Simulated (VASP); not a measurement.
# TiO (P-6m2) in VASP: single point with PBEsol

Aim: the single point of TiO with PBEsol.

All numbers are computed with VASP 6.6.1; they aren't measurements. Logs are shortened: lines on timing, memory, paths and dates and some standing lists are left out, and cuts for length are marked.

## (1) The cell of the first run

Symmetry: P-6m2, No. 187, hexagonal system. Conventional cell: a = 3.031 Å, b = 3.031 Å, c = 3.238 Å, α = 90.00°, β = 90.00°, γ = 120.00°. Ti (site symmetry -6m2) has 6 O at 2.38 Å and 6 Ti at 3.03 Å within 3.1 Å. O (site symmetry -6m2) has 6 Ti at 2.38 Å and 6 O at 3.03 Å within 3.1 Å.

## (2) Single point, PBEsol

Contents of INCAR:

```
SYSTEM = TiO
ALGO     = Normal         ! electronic algorithm
EDIFF    = 1E-7           ! SCF threshold, eV
ENCUT    = 520            ! plane-wave cutoff, eV
GGA      = PS             ! functional
ISIF     = 2              ! what is computed and relaxed
ISMEAR   = 0              ! smearing method
LASPH    = .True.         ! aspherical terms in the spheres
LCHARG   = .True.         ! write CHGCAR
LELF     = .True.         ! ELF
LREAL    = .False.        ! projectors in reciprocal space
LVHAR    = .True.       
LWAVE    = .False.        ! write WAVECAR
NBANDS   = 16             ! bands
NELM     = 60             ! most SCF steps
PREC     = Accurate       ! precision mode
SIGMA    = 0.15           ! smearing width, eV
```

Contents of KPOINTS:

```
k-points
0
Gamma
  18 18 16
  0 0 0
```

Contents of POSCAR:

```
TiO
1.0
    3.0309987015      0.0000000000      0.0000000000
   -1.5154993507      2.6249218743      0.0000000000
    0.0000000000      0.0000000000      3.2377000000
Ti O
1 1
Direct
    0.6666666667      0.3333333333      0.0000000000
    0.0000000000      0.0000000000      0.5000000000
```

Potentials or basis: VASP PAW PBE potentials, release 64 (Ti_sv, O).

Command:

```console
cat potpaw_PBE.64/Ti_sv/POTCAR potpaw_PBE.64/O/POTCAR > POTCAR
mpirun -np 1 vasp_std > vasp.out
```

OUTCAR:

```text
SYSTEM = TiO
   EDIFF = 1E-7
   ENCUT = 520
   GGA = PS
   ISIF = 2
   ISMEAR = 0
   LASPH = .True.
   LREAL = .False.
   NELM = 60
   PREC = Accurate

 ion  position               nearest neighbor table
   1  0.667  0.333  0.000-   2 2.38   2 2.38   2 2.38   2 2.38   2 2.38   2 2.38
   2  0.000  0.000  0.500-   1 2.38   1 2.38   1 2.38   1 2.38   1 2.38   1 2.38

  LATTYP: Found a hexagonal cell.
 ALAT       =     3.0309987015
 C/A-ratio  =     1.0681957727

  Lattice vectors:

 A1 = (   3.0309987015,   0.0000000000,   0.0000000000)
 A2 = (  -1.5154993507,   2.6249218743,   0.0000000000)
 A3 = (   0.0000000000,   0.0000000000,   3.2377000000)

Analysis of symmetry for initial positions (statically):
=====================================================================
 Subroutine PRICEL returns:
 Original cell was already a primitive cell.

 Routine SETGRP: Setting up the symmetry group for a
 hexagonal supercell.

 Subroutine GETGRP returns: Found 12 space group operations
 (whereof 12 operations were pure point group operations)
 out of a pool of 24 trial point group operations.

The static configuration has the point symmetry D_3h.

Analysis of symmetry for dynamics (positions and initial velocities):
=====================================================================
 Subroutine PRICEL returns:
 Original cell was already a primitive cell.

 Routine SETGRP: Setting up the symmetry group for a
 hexagonal supercell.

 Subroutine GETGRP returns: Found 12 space group operations
 (whereof 12 operations were pure point group operations)
 out of a pool of 24 trial point group operations.

The dynamic configuration has the point symmetry D_3h.

 Subroutine INISYM returns: Found 12 space group operations
 (whereof 12 operations are pure point group operations),
 and found     1 'primitive' translations

----------------------------------------------------------------------------------------

                                     Primitive cell

  volume of cell :      25.7596

  direct lattice vectors                    reciprocal lattice vectors
     3.030998702  0.000000000  0.000000000     0.329924259  0.190481860  0.000000000
    -1.515499351  2.624921874  0.000000000     0.000000000  0.380963719  0.000000000
     0.000000000  0.000000000  3.237700000     0.000000000  0.000000000  0.308861229

  length of vectors
     3.030998702  3.030998701  3.237700000     0.380963719  0.380963719  0.308861229

  position of ions in fractional coordinates (direct lattice)
     0.666666667  0.333333333  0.000000000
[... 75 lines left out ...]
   LASPH  =      T    aspherical Exc in radial PAW
   ENCUT  =  520.0 eV  38.22 Ry    6.18 a.u.   5.64  5.64  6.02*2*pi/ulx,y,z
   NELM   =     60;   NELMIN=  2; NELMDL= -5     # of ELM steps
   EDIFF  = 0.1E-06   stopping-criterion for ELM
   LREAL  =      F    real-space projection
   EDIFFG = 0.1E-05   stopping-criterion for IOM
   NSW    =      0    number of steps for IOM
   IBRION =     -1    ionic relax: 0-MD 1-quasi-New 2-CG
   NFREE  =      0    steps in history (QN), initial steepest desc. (CG)
   ISIF   =      2    stress and relaxation
   ISYM   =      2    0-nonsym 1-usesym 2-fastsym
   POTIM  = 0.5000    time-step for ionic-motion
   TEBEG  =    0.0;   TEEND  =   0.0 temperature during run
   PSTRESS=    0.0 pullay stress
   NELECT =      18.0000    total number of electrons
   NUPDOWN=      -1.0000    fix difference up-down
   EMIN   =  10.00;   EMAX   =-10.00  energy-range for DOS
   EFERMI =   0.00;   METHOD = LEGACY
   ISMEAR =     0;   SIGMA  =   0.15  broadening in eV -4-tet -1-fermi 0-gaus
   EFERMI_NEDOS =   21; number of points for ismear=-14 and -15
   IALGO  =     38    algorithm
   IMIX   =      4    mixing-type and parameters
     AMIX     =   0.40;   BMIX     =  1.00
     AMIX_MAG =   1.60;   BMIX_MAG =  1.00
  volume/ion in A,a.u.               =      12.88        86.92
  Fermi-wavevector in a.u.,A,eV,Ry     =   1.452734  2.745269 28.714224  2.110436
  Thomas-Fermi vector in A             =   2.570082
   LORBIT       =      0    0 simple, 1 ext, 2 COOP (PROOUT), +10 PAW based schemes
   GGA     = PS    functional components
   LHFCALC =     F    Hartree Fock is set to
   AEXX    =    0.0000 exact exchange contribution
   IVDW    =     0    specifies the selected vdW correction
   LEPSILON=     F    determine dielectric tensor
   LRPA    =     F    only Hartree local field effects (RPA)
 non-spin polarized calculation
 Gauss-broadening in eV      SIGMA  =   0.15
  energy-cutoff  :      520.00
  volume of cell :       25.76
 maximum number of plane-waves:       721
 NGX is ok and might be reduce to    24
   NGX = 11   NGY = 11   NGZ = 13

 number of electron      18.0000004 magnetization

 Free energy of the ion-electron system (eV)
  ---------------------------------------------------
  ext. energy  EPLUGINS =         0.00000000
  ---------------------------------------------------
  free energy    TOTEN  =       -17.55258844 eV

  energy without entropy =      -17.55159839  energy(sigma->0) =      -17.55209341

 E-fermi :   7.4094     XC(G=0): -11.5491

 val. band max:        7.4048466813   @ k =   0.3333   0.3333   0.0000
 cond. band min:       7.4319482752   @ k =   0.0000   0.0000   0.4375
 fundamental gap:      0.0271015939
 Fermi energy:         7.4094433713

 k-point     1 :       0.0000    0.0000    0.0000
  band No.  band energies     occupation
      1     -50.3502      2.00000
      2     -26.7514      2.00000
      3     -26.4165      2.00000
      4     -26.4165      2.00000
      5     -12.1331      2.00000
      6       2.9819      2.00000
[... 433 lines left out ...]
      3     -26.7016      2.00000
      4     -26.5218      2.00000
      5     -11.3718      2.00000
      6       0.8346      2.00000
[... 8 lines left out ...]
     15      16.2828      0.00000
     16      19.8653      0.00000

 [... further k-points ...]
[... 5 lines left out ...]
  --------------------------------------------------------------------------------------
  -------------------------------------------------------------------------------------
  Total       -5.4009660     -5.4009660     -8.6213726     -0.0000000      0.0000000      0.0000000
  in kB     -335.9257428   -335.9257428   -536.2264837     -0.0000000      0.0000000      0.0000000
  external PRESSURE =    -402.6926564 kB  Pullay stress =       0.0000000 kB

 VOLUME and BASIS-vectors are now :
 -----------------------------------------------------------------------------
  energy-cutoff  :      520.00
  volume of cell :       25.76
      direct lattice vectors                 reciprocal lattice vectors
     3.030998702  0.000000000  0.000000000     0.329924259  0.190481860  0.000000000
    -1.515499351  2.624921874  0.000000000     0.000000000  0.380963719  0.000000000
     0.000000000  0.000000000  3.237700000     0.000000000  0.000000000  0.308861229

 POSITION                                       TOTAL-FORCE (eV/Angst)
 -----------------------------------------------------------------------------------
      1.51550      0.87497      0.00000        -0.000000      0.000000      0.000000
      0.00000      0.00000      1.61885         0.000000      0.000000      0.000000
 -----------------------------------------------------------------------------------
    total drift:                               -0.000000      0.000000      0.000000

  FREE ENERGIE OF THE ION-ELECTRON SYSTEM (eV)
  ---------------------------------------------------
  free  energy   TOTEN  =       -17.5525884409 eV

  energy  without entropy=      -17.5515983891  energy(sigma->0) =      -17.55209341
```

It took 70 s on 1 thread of Intel Xeon Platinum 8488C (Sapphire Rapids), shared host; peak memory 0.24 GiB.

What came out:

```
Free energy : -17.5526 eV
Pressure    : -40.3 GPa
```

Caveat: the PAW data sets were made with another functional, which shifts forces and pressure a little; semilocal functionals often make such compounds metallic where correlation or magnetic order opens a gap, which also shifts bond lengths.
